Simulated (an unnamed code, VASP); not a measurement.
One calculation of CuO, two programs

```
Cu O
1.0
     2.32613   -1.69981    0.00000
     2.32613    1.69981    0.00000
    -0.84432    0.00000    5.02392
Cu O
2 2
Direct
  0.50000 0.00000 0.50000
  0.00000 0.50000 0.00000
  0.41840 0.58160 0.75000
  0.58160 0.41840 0.25000
```

Change from the starting cell: volume scaled by 0.98.

Alike in both runs: task single point; functional LDA; k mesh 10 × 10 × 5; occupations fermi-dirac, width 0.05 eV; no spin polarisation.

|  | VASP | unnamed code |
| --- | --- | --- |
| version | VASP 6.6.1 | unnamed code |
| potentials or method | VASP PAW LDA potentials, release 64 (Cu, O), cutoff 520 eV | all-electron LAPW, scalar-relativistic |

VASP gave:

```
gap on the k mesh at the Fermi level (eV)                     : none
pressure (GPa)                                                : -5.3
traceless stress, the component that is largest in VASP (GPa) : 2.78
rms of the force components (eV/Å)                            : 0.148
```

Task: What did the unnamed code give for the same quantities?

Result: gap on the k mesh at the Fermi level (eV): none; pressure (GPa): -6.0; traceless stress, the component that is largest in VASP (GPa): 3.11; rms of the force components (eV/Å): 0.164.

LDA's correlation is that of Perdew and Zunger in VASP and of Perdew and Wang (1992) in the unnamed code. Atom by atom the forces differ by 0.016 eV/Å (rms over components). A gap of «none» marks a metal or a gap that the smearing closes. The unnamed code ran all-electron here, and VASP with PAW potentials.

Cost of the runs:

- unnamed code: 44 s of wall time on 2 threads of an Arm Neoverse V2, started by `dft run input.yaml --threads 2 --pin off --max-ram 6144MiB --backend cpu --events-out ev --progress --plain --runs-dir out`.

Each run was timed once on a shared host, so it is rough. A run may also have computed things that aren't shown. The unnamed code was a development build. These times show the scale of the cost.
